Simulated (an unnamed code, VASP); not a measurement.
**Pt: VASP beside the unnamed code**

Contents of INCAR:

```
SYSTEM = Pt
ALGO = Normal
EDIFF = 1E-6
ENCUT = 520
GGA = PE
ISIF = 2
ISMEAR = -1
LASPH = .True.
LCHARG = .True.
LELF = .True.
LREAL = .False.
LVHAR = .True.
LWAVE = .False.
NBANDS = 17
NELM = 80
PREC = Accurate
SIGMA = 0.05
```

File KPOINTS:

```
k-points
0
Gamma
  15 15 8
  0 0 0
```

The input POSCAR:

```
Pt
1.0
    2.7597904092      0.0000000000      0.0000000000
   -1.3798952046      2.3900486035      0.0000000000
    0.0000000000      0.0000000000      4.7788292069
Pt
2
Direct
    0.3333333333      0.6666666667      0.2500000000
    0.6666666667      0.3333333333      0.7500000000
```

Input for the unnamed code:

```yaml
crystal:
  lattice:
    - [2.7597904092, 0.0, 0.0]
    - [-1.3798952046, 2.3900486035, 0.0]
    - [0.0, 0.0, 4.7788292069]
  atoms:
    - { symbol: Pt, position: [0.3333333333, 0.6666666667, 0.25] }
    - { symbol: Pt, position: [0.6666666667, 0.3333333333, 0.75] }
kpoints:
  mp_grid: { grid: [15, 15, 8] }
scf:
  occupations: { method: fermi_dirac, width: 0.05 }
hamiltonian:
  xc: pbe
  pseudopotentials: { kind: all_electron, datasets: crystal }
output:
  forces: true
  stress: true
  eigenvalues: true
```

Change from the starting cell: volume scaled by 1, crystal datasets.

Alike in both runs: task single point; functional PBE; k mesh 15 × 15 × 8; occupations fermi-dirac, width 0.05 eV; no spin polarisation.

```csv
,VASP,unnamed code
version,VASP 6.6.1,unnamed code
potentials or method,"VASP PAW PBE potentials, release 64 (Pt), cutoff 520 eV","all-electron PAW with datasets made for the crystal, scalar-relativistic"
```

|  | VASP | unnamed code | unnamed code less VASP |
| --- | --- | --- | --- |
| pressure (GPa) | -0.5 | 0.0 | +0.46 |
| traceless stress, the component that is largest in VASP (GPa) | -0.11 | 0.05 | +0.159 |

The unnamed code ran all-electron here, and VASP with PAW potentials.

Neither program's run includes spin-orbit coupling.

How long it took:

- unnamed code: 11 s of wall time on 1 thread of an AMD EPYC 7R43 (Zen 3), started by `dft run input.yaml --threads 1 --pin off --max-ram 2048MiB --backend cpu --events-out ev --progress --plain --runs-dir out`.

Each run was timed once on a host shared with other jobs, which can slow it. A run may also have computed things that aren't shown. The unnamed code was a development build.
